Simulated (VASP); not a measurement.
# Nb (Im-3m) in VASP: a series of runs

Runs on Nb. Level: PBE. Tasks: single point.

All numbers are computed with VASP 6.6.1; they aren't measurements. Logs are shortened: lines on timing, memory, paths and dates and some standing lists are left out, and cuts for length are marked.

## 1. The cell of the first run

It takes space group Im-3m (No. 229, cubic). The conventional cell has a = 3.312 Å, b = 3.312 Å, c = 3.312 Å, α = 90.00°, β = 90.00°, γ = 90.00°. Within 3.8 Å of Nb (site symmetry m-3m) lie 14 Nb at 2.87 to 3.31 Å.

## 2. Single point, PBE (18.16 Å³/atom)

Input file INCAR:

```
SYSTEM = Nb
PREC = Accurate
ENCUT = 500
EDIFF = 1E-6
ISMEAR = 0
SIGMA = 0.05
LREAL = .FALSE.
LASPH = .TRUE.
NELM = 120
ALGO = Normal
ISIF = 2
LWAVE = .FALSE.
LCHARG = .FALSE.
GGA = PE
NBANDS = 12
GGA_COMPAT = .FALSE.
```

Input file KPOINTS:

```
regular mesh
0
G
  18 18 18
  0 0 0
```

Input file POSCAR:

```
Nb
1.0
   -1.6558913586      1.6558913586      1.6558913586
    1.6558913586     -1.6558913586      1.6558913586
    1.6558913586      1.6558913586     -1.6558913586
Nb
1
Direct
    0.0000000000      0.0000000000      0.0000000000
```

Potentials or basis: VASP PAW PBE potentials, release 64 (Nb_sv).

Command:

```
> cat potpaw_PBE.64/Nb_sv/POTCAR > POTCAR
> mpirun -np 1 vasp_std > vasp.out
```

OUTCAR:

```text
SYSTEM = Nb
   PREC = Accurate
   ENCUT = 500
   EDIFF = 1E-6
   ISMEAR = 0
   LREAL = .FALSE.
   LASPH = .TRUE.
   NELM = 120
   ISIF = 2
   GGA = PE

 ion  position               nearest neighbor table
   1  0.000  0.000  0.000-

  LATTYP: Found a body centered cubic cell.
 ALAT       =     3.3117827172

  Lattice vectors:

 A1 = (  -1.6558913586,   1.6558913586,   1.6558913586)
 A2 = (   1.6558913586,  -1.6558913586,   1.6558913586)
 A3 = (   1.6558913586,   1.6558913586,  -1.6558913586)

Analysis of symmetry for initial positions (statically):
=====================================================================
 Subroutine PRICEL returns:
 Original cell was already a primitive cell.

 Routine SETGRP: Setting up the symmetry group for a
 body centered cubic supercell.

 Subroutine GETGRP returns: Found 48 space group operations
 (whereof 48 operations were pure point group operations)
 out of a pool of 48 trial point group operations.

The static configuration has the point symmetry O_h .

Analysis of symmetry for dynamics (positions and initial velocities):
=====================================================================
 Subroutine PRICEL returns:
 Original cell was already a primitive cell.

 Routine SETGRP: Setting up the symmetry group for a
 body centered cubic supercell.

 Subroutine GETGRP returns: Found 48 space group operations
 (whereof 48 operations were pure point group operations)
 out of a pool of 48 trial point group operations.

The dynamic configuration has the point symmetry O_h .

 Subroutine INISYM returns: Found 48 space group operations
 (whereof 48 operations are pure point group operations),
 and found     1 'primitive' translations

----------------------------------------------------------------------------------------

                                     Primitive cell

  volume of cell :      18.1617

  direct lattice vectors                    reciprocal lattice vectors
    -1.655891359  1.655891359  1.655891359     0.000000000  0.301952177  0.301952177
     1.655891359 -1.655891359  1.655891359     0.301952177  0.000000000  0.301952177
     1.655891359  1.655891359 -1.655891359     0.301952177  0.301952177  0.000000000

  length of vectors
     2.868087965  2.868087965  2.868087965     0.427024863  0.427024863  0.427024863

  position of ions in fractional coordinates (direct lattice)
     0.000000000  0.000000000  0.000000000

  ion indices of the primitive-cell ions
   primitive index   ion index
                 1           1

----------------------------------------------------------------------------------------

 KPOINTS: regular mesh

Automatic generation of k-mesh.
 Grid dimensions read from file:
 generate k-points for:   18   18   18

 Generating k-lattice:

  Cartesian coordinates                     Fractional coordinates (reciprocal lattice)
     0.000000000  0.016775121  0.016775121     0.055555556  0.000000000  0.000000000
     0.016775121  0.000000000  0.016775121     0.000000000  0.055555556  0.000000000
     0.016775121  0.016775121  0.000000000     0.000000000  0.000000000  0.055555556

  Length of vectors
     0.023723604  0.023723604  0.023723604

  Shift w.r.t. Gamma in fractional coordinates (k-lattice)
     0.000000000  0.000000000  0.000000000

 Subroutine IBZKPT returns following result:
 ===========================================

 Found    195 irreducible k-points:

 Following reciprocal coordinates:
            Coordinates               Weight
  0.000000  0.000000  0.000000      1.000000
  0.055556  0.000000  0.000000     12.000000
  0.111111  0.000000  0.000000     12.000000
  0.166667  0.000000  0.000000     12.000000
  0.222222  0.000000  0.000000     12.000000
  0.277778  0.000000  0.000000     12.000000
[... 16 lines left out ...]
  0.333333  0.111111  0.000000     48.000000
  0.388889  0.111111  0.000000     48.000000
 [... further k-points ...]
   k-points           NKPTS =    195   k-points in BZ     NKDIM =    195   number of bands    NBANDS=     12
   number of dos      NEDOS =    301   number of ions     NIONS =      1
   total plane-waves  NPLWV =  13824
   dimension x,y,z NGX =    24 NGY =   24 NGZ =   24
   dimension x,y,z NGXF=    48 NGYF=   48 NGZF=   48
   ions per type =               1
   NGX,Y,Z   is equivalent  to a cutoff of  13.91, 13.91, 13.91 a.u.
   NGXF,Y,Z  is equivalent  to a cutoff of  27.82, 27.82, 27.82 a.u.
 SYSTEM =  Nb
   PREC   = accura    normal or accurate (medium, high low for compatibility)
   ISTART =      0    job   : 0-new  1-cont  2-samecut
   ICHARG =      2    charge: 1-file 2-atom 10-const
   ISPIN  =      1    spin polarized calculation?
   LNONCOLLINEAR =      F non collinear calculations
   LSORBIT =      F    spin-orbit coupling
   LASPH  =      T    aspherical Exc in radial PAW
   ENCUT  =  500.0 eV  36.75 Ry    6.06 a.u.   5.23  5.23  5.23*2*pi/ulx,y,z
   NELM   =    120;   NELMIN=  2; NELMDL= -5     # of ELM steps
   EDIFF  = 0.1E-05   stopping-criterion for ELM
   LREAL  =      F    real-space projection
   EDIFFG = 0.1E-04   stopping-criterion for IOM
   NSW    =      0    number of steps for IOM
   IBRION =     -1    ionic relax: 0-MD 1-quasi-New 2-CG
   NFREE  =      0    steps in history (QN), initial steepest desc. (CG)
   ISIF   =      2    stress and relaxation
   ISYM   =      2    0-nonsym 1-usesym 2-fastsym
   POTIM  = 0.5000    time-step for ionic-motion
   TEBEG  =    0.0;   TEEND  =   0.0 temperature during run
   PSTRESS=    0.0 pullay stress
   NELECT =      13.0000    total number of electrons
   NUPDOWN=      -1.0000    fix difference up-down
   EMIN   =  10.00;   EMAX   =-10.00  energy-range for DOS
   EFERMI =   0.00;   METHOD = LEGACY
   ISMEAR =     0;   SIGMA  =   0.05  broadening in eV -4-tet -1-fermi 0-gaus
   EFERMI_NEDOS =   21; number of points for ismear=-14 and -15
   IALGO  =     38    algorithm
   IMIX   =      4    mixing-type and parameters
     AMIX     =   0.40;   BMIX     =  1.00
     AMIX_MAG =   1.60;   BMIX_MAG =  1.00
  volume/ion in A,a.u.               =      18.16       122.56
  Fermi-wavevector in a.u.,A,eV,Ry     =   1.464437  2.767385 29.178736  2.144577
  Thomas-Fermi vector in A             =   2.580413
   LORBIT       =      0    0 simple, 1 ext, 2 COOP (PROOUT), +10 PAW based schemes
   GGA     = PE    functional components
   LHFCALC =     F    Hartree Fock is set to
   AEXX    =    0.0000 exact exchange contribution
   IVDW    =     0    specifies the selected vdW correction
   LEPSILON=     F    determine dielectric tensor
   LRPA    =     F    only Hartree local field effects (RPA)
 non-spin polarized calculation
 Gauss-broadening in eV      SIGMA  =   0.05
  energy-cutoff  :      500.00
  volume of cell :       18.16
 maximum number of plane-waves:       474
 NGX is ok and might be reduce to    24

 number of electron      13.0000000 magnetization

 Free energy of the ion-electron system (eV)
  ---------------------------------------------------
  ext. energy  EPLUGINS =         0.00000000
  ---------------------------------------------------
  free energy    TOTEN  =       -10.21645894 eV

  energy without entropy =      -10.21426022  energy(sigma->0) =      -10.21535958

 E-fermi :  11.0370     XC(G=0): -12.4575

 val. band max:       11.0209041293   @ k =   0.2778   0.0000   0.0000
 cond. band min:      11.0378691464   @ k =   0.3333   0.2222   0.0000
 fundamental gap:      0.0169650171
 Fermi energy:        11.0370258641

 k-point     1 :       0.0000    0.0000    0.0000
  band No.  band energies     occupation
      1     -43.3163      2.00000
      2     -18.6310      2.00000
      3     -18.6310      2.00000
      4     -18.6310      2.00000
      5       5.1335      2.00000
      6      11.4321      0.00000
      7      11.4321      0.00000
      8      11.4321      0.00000
      9      14.3141      0.00000
     10      14.3141      0.00000
     11      25.2605      0.00000
     12      25.2605      0.00000

 k-point     2 :       0.0556    0.0000    0.0000
  band No.  band energies     occupation
      1     -43.3093      2.00000
      2     -18.6740      2.00000
      3     -18.6440      2.00000
      4     -18.6313      2.00000
      5       5.2605      2.00000
      6      11.3538      0.00000
      7      11.4143      0.00000
      8      11.5529      0.00000
      9      14.1919      0.00000
     10      14.3143      0.00000
     11      25.3653      0.00000
     12      25.4808      0.00000

 k-point     3 :       0.1111    0.0000    0.0000
  band No.  band energies     occupation
      1     -43.2891      2.00000
      2     -18.7966      2.00000
      3     -18.6815      2.00000
      4     -18.6323      2.00000
      5       5.6247      2.00000
      6      11.1376      0.00445
      7      11.3382      0.00000
      8      11.9106      0.00000
      9      13.9297      0.00000
     10      14.3210      0.00000
     11      25.6224      0.00000
     12      26.1171      0.00000
[... 286 lines left out ...]
 k-point    23 :       0.3333    0.1111    0.0000
  band No.  band energies     occupation
      1     -43.0988      2.00000
      2     -19.7791      2.00000
      3     -19.0424      2.00000
      4     -18.6981      2.00000
      5       7.8420      2.00000
      6       9.6821      2.00000
      7      11.5689      0.00000
      8      14.0828      0.00000
      9      15.0746      0.00000
     10      16.9023      0.00000
     11      23.5606      0.00000
     12      24.3440      0.00000

 k-point    24 :       0.3889    0.1111    0.0000
  band No.  band energies     occupation
      1     -43.0790      2.00000
      2     -19.8703      2.00000
      3     -19.0860      2.00000
      4     -18.7000      2.00000
      5       7.7573      2.00000
      6       9.5613      2.00000
      7      12.1502      0.00000
      8      14.1983      0.00000
      9      15.2651      0.00000
     10      17.7249      0.00000
     11      22.8694      0.00000
     12      23.5782      0.00000

 [... further k-points ...]

------------------------ aborting loop because EDIFF is reached ----------------------------------------

  FORCE on cell =-STRESS in cart. coord.  units (eV):
  Direction    XX          YY          ZZ          XY          YZ          ZX
  --------------------------------------------------------------------------------------
  -------------------------------------------------------------------------------------
  Total       -0.0653406     -0.0653406     -0.0653406     -0.0000000     -0.0000000      0.0000000
  in kB       -5.7641876     -5.7641876     -5.7641876     -0.0000000     -0.0000000      0.0000000
  external PRESSURE =      -5.7641876 kB  Pullay stress =       0.0000000 kB

 VOLUME and BASIS-vectors are now :
 -----------------------------------------------------------------------------
  energy-cutoff  :      500.00
  volume of cell :       18.16
      direct lattice vectors                 reciprocal lattice vectors
    -1.655891359  1.655891359  1.655891359     0.000000000  0.301952177  0.301952177
     1.655891359 -1.655891359  1.655891359     0.301952177  0.000000000  0.301952177
     1.655891359  1.655891359 -1.655891359     0.301952177  0.301952177  0.000000000

 POSITION                                       TOTAL-FORCE (eV/Angst)
 -----------------------------------------------------------------------------------
      0.00000      0.00000      0.00000         0.000000     -0.000000      0.000000
 -----------------------------------------------------------------------------------
    total drift:                                0.000000      0.000000      0.000000

  FREE ENERGIE OF THE ION-ELECTRON SYSTEM (eV)
  ---------------------------------------------------
  free  energy   TOTEN  =       -10.2164589399 eV

  energy  without entropy=      -10.2142602166  energy(sigma->0) =      -10.21535958
```

Wall time 27 s (1 thread of Intel Xeon 8481C, shared host); peak memory 0.17 GiB.

What came out:

```
Free energy            : -10.2165 eV
Pressure               : -0.6 GPa
Band gap on the k mesh : zero (an odd number of electrons rules out a gap without spin polarisation)
```

## 3. Single point, PBE

This run uses another cell than the first one, of 17.97 Å³/atom.

Input file INCAR:

```
PREC = Accurate ; ENCUT = 500
EDIFF = 1E-6 ; ISMEAR = 0
SIGMA = 0.05 ; LREAL = False
LASPH = True ; NELM = 120
ALGO = Normal ; ISIF = 2
LWAVE = False ; LCHARG = False
GGA = PE ; NBANDS = 12
GGA_COMPAT = False
```

Input file KPOINTS:

```
Automatic mesh
0
Gamma
  18 18 18
```

Input file POSCAR:

```
Nb
1.0
   -1.6500000000      1.6500000000      1.6500000000
    1.6500000000     -1.6500000000      1.6500000000
    1.6500000000      1.6500000000     -1.6500000000
Nb
1
Direct
    0.0000000000      0.0000000000      0.0000000000
```

Potentials or basis: VASP PAW PBE potentials, release 64 (Nb_sv).

Command:

```
> cat potpaw_PBE.64/Nb_sv/POTCAR > POTCAR
> mpirun -np 1 vasp_std > vasp.out
```

It took 19 s on 1 thread of Intel Xeon 8481C, shared host; peak memory 0.17 GiB.

It converged, with:

```
Free energy            : -10.2158 eV
Pressure               : 1.2 GPa
Band gap on the k mesh : zero (an odd number of electrons rules out a gap without spin polarisation)
```

Levels at points of the mesh, in eV from the Fermi level:
```
           k point  band 3  band 4  band 5  band 6  band 7  band 8  band 9  band 10
(0.00, 0.00, 0.00)  -29.63  -29.63   -5.93    0.39    0.39    0.39    3.31     3.31
(0.50, 0.00, 0.00)  -30.06  -29.65   -3.71   -1.64    2.32    3.34    4.02     6.42
(0.50, 0.50, 0.50)  -30.57  -30.57   -3.71   -3.71    5.64    5.64    5.64     9.12
```

## 4. Single point, PBE (18.16 Å³/atom)

Input file INCAR:

```
SYSTEM = Nb
PREC = Accurate
ENCUT = 500
EDIFF = 1E-6
ISMEAR = 0
SIGMA = 0.05
LREAL = .FALSE.
LASPH = .TRUE.
NELM = 120
ALGO = Normal
ISIF = 2
LWAVE = .FALSE.
LCHARG = .FALSE.
GGA = PE
NBANDS = 12
GGA_COMPAT = .FALSE.
```

Input file KPOINTS:

```
regular mesh
0
G
  18 18 18
  0 0 0
```

Input file POSCAR:

```
Nb
1.0
   -1.6558913585      1.6558913585      1.6558913585
    1.6558913585     -1.6558913585      1.6558913585
    1.6558913585      1.6558913585     -1.6558913585
Nb
1
Direct
    0.0000000000      0.0000000000      0.0000000000
```

Command:

```
> cat potpaw_PBE.64/Nb_sv/POTCAR > POTCAR
> mpirun -np 1 vasp_std > vasp.out
```

Wall time 20 s (1 thread of Intel Xeon 8481C, shared host); peak memory 0.16 GiB.

It converged, with:

```yaml
Free_energy: -10.2165 eV
Pressure: -0.6 GPa
Band_gap_on_the_k_mesh: zero (an odd number of electrons rules out a gap without spin polarisation)
```

Levels at points of the mesh, in eV from the Fermi level:
```
           k point  band 3  band 4  band 5  band 6  band 7  band 8  band 9  band 10
(0.00, 0.00, 0.00)  -29.67  -29.67   -5.90    0.40    0.40    0.40    3.28     3.28
(0.50, 0.00, 0.00)  -30.09  -29.68   -3.66   -1.61    2.27    3.30    3.98     6.33
(0.50, 0.50, 0.50)  -30.57  -30.57   -3.65   -3.65    5.57    5.57    5.57     9.03
```

The gap in the log of VASP goes by the Fermi energy; the results here count the filled bands.